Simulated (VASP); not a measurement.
# Pb (P6_3/mmc) in VASP: elastic constants with LDA

Aim: the elastic constants of Pb with LDA.

All numbers are computed with VASP 6.6.1; they aren't measurements. Logs are shortened: lines on timing, memory, paths and dates and some standing lists are left out, and cuts for length are marked.

### Step 1. The cell of the first run

Symmetry: P6_3/mmc, No. 194, hexagonal system. Conventional cell: a = 3.419 Å, b = 3.419 Å, c = 5.711 Å, α = 90.00°, β = 90.00°, γ = 120.00°. Within 4.5 Å of Pb (site symmetry -6m2) lie 12 Pb at 3.42 to 3.47 Å.

This isn't the form of Pb at room conditions, which is fcc.

### Step 2. Elastic constants, LDA

INCAR reads:

```
  PREC = Accurate
  ENCUT = 500
  EDIFF = 1E-8
  ISMEAR = -1
  SIGMA = 0.08
  LREAL = F
  LASPH = T
  NELM = 120
  ALGO = Normal
  ISIF = 3
  LWAVE = F
  LCHARG = F
  NBANDS = 21
  IBRION = 6
  NFREE = 2
  POTIM = 0.015
  NSW = 1
  GGA_COMPAT = F
  KPAR = 4
```

KPOINTS reads:

```
Automatic mesh
0
Gamma
  16 16 10
```

POSCAR reads:

```
Pb
1.0
    3.4190659619      0.0000000000      0.0000000000
   -1.7095329809      2.9609979802      0.0000000000
    0.0000000000      0.0000000000      5.7111877169
Pb
2
Direct
    0.3333333333      0.6666666667      0.2500000000
    0.6666666667      0.3333333333      0.7500000000
```

Potentials or basis: VASP PAW LDA potentials, release 64 (Pb_d).

Run with:

```
$ cat potpaw_LDA.64/Pb_d/POTCAR > POTCAR
$ mpirun -np 4 vasp_std > vasp.out
```

OUTCAR:

```text
PREC = Accurate
   ENCUT = 500
   EDIFF = 1E-8
   ISMEAR = -1
   LREAL = F
   LASPH = T
   NELM = 120
   ISIF = 3
   IBRION = 6
   NFREE = 2
   POTIM = 0.015
   NSW = 1

 ion  position               nearest neighbor table
   1  0.333  0.667  0.250-   2 3.47   2 3.47   2 3.47   2 3.47   2 3.47   2 3.47
   2  0.667  0.333  0.750-   1 3.47   1 3.47   1 3.47   1 3.47   1 3.47   1 3.47

  LATTYP: Found a hexagonal cell.
 ALAT       =     3.4190659619
 C/A-ratio  =     1.6703941312

  Lattice vectors:

 A1 = (   3.4190659619,   0.0000000000,   0.0000000000)
 A2 = (  -1.7095329809,   2.9609979802,   0.0000000000)
 A3 = (   0.0000000000,   0.0000000000,   5.7111877169)

Analysis of symmetry for initial positions (statically):
=====================================================================
 Subroutine PRICEL returns:
 Original cell was already a primitive cell.

 Routine SETGRP: Setting up the symmetry group for a
 hexagonal supercell.

 Subroutine GETGRP returns: Found 24 space group operations
 (whereof 12 operations were pure point group operations)
 out of a pool of 24 trial point group operations.

The static configuration has the point symmetry D_3d.
 The point group associated with its full space group is D_6h.

Analysis of symmetry for dynamics (positions and initial velocities):
=====================================================================
 Subroutine PRICEL returns:
 Original cell was already a primitive cell.

 Routine SETGRP: Setting up the symmetry group for a
 hexagonal supercell.

 Subroutine GETGRP returns: Found 24 space group operations
 (whereof 12 operations were pure point group operations)
 out of a pool of 24 trial point group operations.

The dynamic configuration has the point symmetry D_3d.
 The point group associated with its full space group is D_6h.

[... 347 lines left out ...]
  band No.  band energies     occupation
      1      -9.5428      2.00000
      2      -9.5126      2.00000
      3      -9.4812      2.00000
      4      -9.4812      2.00000
      5      -9.4584      2.00000
      6      -9.4584      2.00000
[... 565 lines left out ...]
     20      18.0191      0.00000
     21      19.3804      0.00000

 [... further k-points ...]
[... 5 lines left out ...]
  --------------------------------------------------------------------------------------
  -------------------------------------------------------------------------------------
  Total        0.0212715      0.0212715      0.0348254      0.0000000      0.0000000      0.0000000
  in kB        0.5894350      0.5894350      0.9650151      0.0000000      0.0000000      0.0000000
  external PRESSURE =       0.7146284 kB  Pullay stress =       0.0000000 kB
[... 17 lines left out ...]
  FREE ENERGIE OF THE ION-ELECTRON SYSTEM (eV)
  ---------------------------------------------------
  free  energy   TOTEN  =        -8.4983629436 eV

  energy  without entropy=       -8.4765064975  energy(sigma->0) =       -8.48743472

 INTERNAL STRAIN TENSORS FROM STRAINED CELLS
 ============================================

 INTERNAL STRAIN TENSOR FOR ION    1 for displacements in x,y,z  (eV/Angst):
          X           Y           Z          XY          YZ          ZX
  --------------------------------------------------------------------------------
  x    -0.00000     0.00000     0.00000    -0.29650     0.00000    -0.00000
  y    -0.29905     0.31866     0.00000    -0.00002     0.00088    -0.00039
  z     0.00000    -0.00000     0.00000    -0.00000    -0.00131    -0.00000

 INTERNAL STRAIN TENSORS FROM DISPLACED ATOMS
 ============================================

 INTERNAL STRAIN TENSOR FOR ION    1 for displacements in x,y,z  (eV/Angst):
          X           Y           Z          XY          YZ          ZX
  --------------------------------------------------------------------------------
  x    -0.00000     0.00000     0.00000    -0.30745     0.00000     0.00000
  y    -0.30745     0.30745    -0.00000     0.00000     0.00000     0.00000
  z     0.00000    -0.00000    -0.00000    -0.00000     0.00000     0.00000

 INTERNAL STRAIN TENSOR FOR ION    2 for displacements in x,y,z  (eV/Angst):
          X           Y           Z          XY          YZ          ZX
  --------------------------------------------------------------------------------
  x     0.00000    -0.00000     0.00000     0.30745     0.00000     0.00000
  y     0.30745    -0.30745     0.00000    -0.00000     0.00000     0.00000
  z    -0.00000     0.00000     0.00000     0.00000     0.00000     0.00000

 Eigenvectors and eigenvalues of the dynamical matrix
 ----------------------------------------------------

   1 f  =    2.283972 THz    14.350617 2PiTHz   76.185094 cm-1     9.445744 meV
             X         Y         Z           dx          dy          dz
     -0.000000  1.973999  1.427797     0.000000    0.000000    0.707107
      1.709533  0.986999  4.283391    -0.000000    0.000000   -0.707107
[... 16 lines left out ...]
   5 f  =    0.000000 THz     0.000000 2PiTHz    0.000000 cm-1     0.000000 meV
             X         Y         Z           dx          dy          dz
     -0.000000  1.973999  1.427797     0.706697    0.007401   -0.022895
      1.709533  0.986999  4.283391     0.706697    0.007401   -0.022895

   6 f/i=    0.000000 THz     0.000000 2PiTHz    0.000000 cm-1     0.000000 meV
             X         Y         Z           dx          dy          dz
     -0.000000  1.973999  1.427797    -0.016507    0.638643   -0.303089
      1.709533  0.986999  4.283391    -0.016507    0.638643   -0.303089

--------------------------------------------------------------------------------------------------------

 ELASTIC MODULI CONTR FROM IONIC RELAXATION (kBar)
 Direction    XX          YY          ZZ          XY          YZ          ZX
 --------------------------------------------------------------------------------
 XX         -11.7321     11.7321     -0.0000     -0.0000      0.0000      0.0000
 YY          11.7321    -11.7321      0.0000     -0.0000      0.0000      0.0000
 ZZ          -0.0000      0.0000     -0.0000      0.0000      0.0000      0.0000
 XY          -0.0000     -0.0000      0.0000    -11.7321      0.0000      0.0000
 YZ           0.0000      0.0000      0.0000      0.0000      0.0000      0.0000
 ZX           0.0000      0.0000      0.0000      0.0000      0.0000      0.0000
 --------------------------------------------------------------------------------

 TOTAL ELASTIC MODULI (kBar)
 Direction    XX          YY          ZZ          XY          YZ          ZX
 --------------------------------------------------------------------------------
 XX         765.6157    491.1484    320.6568      0.0000      0.0000     -0.0000
 YY         491.1484    765.6157    320.6568      0.0000      0.0000     -0.0000
 ZZ         320.6568    320.6568    915.4413      0.0000      0.0000     -0.0000
 XY           0.0000      0.0000      0.0000    137.2337     -0.0000     -0.0000
 YZ           0.0000      0.0000      0.0000      0.0000    119.3723      0.0000
 ZX          -0.0000      0.0000     -0.0000     -0.0000      0.0000    119.3722
 --------------------------------------------------------------------------------
```

OSZICAR:

```text
N       E                     dE             d eps       ncg     rms          rms(c)
DAV:   1     0.291446064379E+03    0.29145E+03   -0.14041E+04  7568   0.162E+03
DAV:   2     0.121343163652E+02   -0.27931E+03   -0.27277E+03  7650   0.402E+02
[... 184 lines left out ...]
DAV:   2    -0.849847481125E+01   -0.15703E-01   -0.16274E-01 15822   0.414E+00    0.790E-02
DAV:   3    -0.849842579909E+01    0.49012E-04   -0.98059E-04 16401   0.343E-01    0.495E-02
DAV:   4    -0.849836285707E+01    0.62942E-04   -0.24808E-04 14582   0.242E-01    0.877E-03
DAV:   5    -0.849836308274E+01   -0.22567E-06   -0.85375E-06 16329   0.249E-02    0.309E-03
DAV:   6    -0.849836294900E+01    0.13374E-06   -0.62841E-07 15415   0.686E-03    0.716E-04
DAV:   7    -0.849836294358E+01    0.54174E-08   -0.42255E-08 11076   0.247E-03
  17 F= -.84983629E+01 E0= -.84874347E+01  d E =-.218564E-01
```

Wall time 12 min (4 MPI ranks of Intel Xeon 6975P-C (Granite Rapids), shared host); peak memory 1.1 GiB.

Results:

* Voigt bulk modulus: 52 GPa
* Highest phonon frequency at Γ: 76 cm⁻¹

Phonon frequencies in cm⁻¹ (negative: imaginary):
| q point | frequencies |
| --- | --- |
| (0.000, 0.000, 0.000) | 0 0 0 24 24 76 |

Elastic tensor in Voigt notation (GPa, in the Cartesian axes of the cell as first typed):
```
77 49 32  0  0  0
49 77 32  0  0  0
32 32 92  0  0  0
 0  0  0 12  0  0
 0  0  0  0 12  0
 0  0  0  0  0 14
```

Clamped-ion elastic tensor (GPa):
```
78 48 32  0  0  0
48 78 32  0  0  0
32 32 92  0  0  0
 0  0  0 12  0  0
 0  0  0  0 12  0
 0  0  0  0  0 15
```

Caveat: spin-orbit coupling is left out, which moves the levels of the heavy elements.
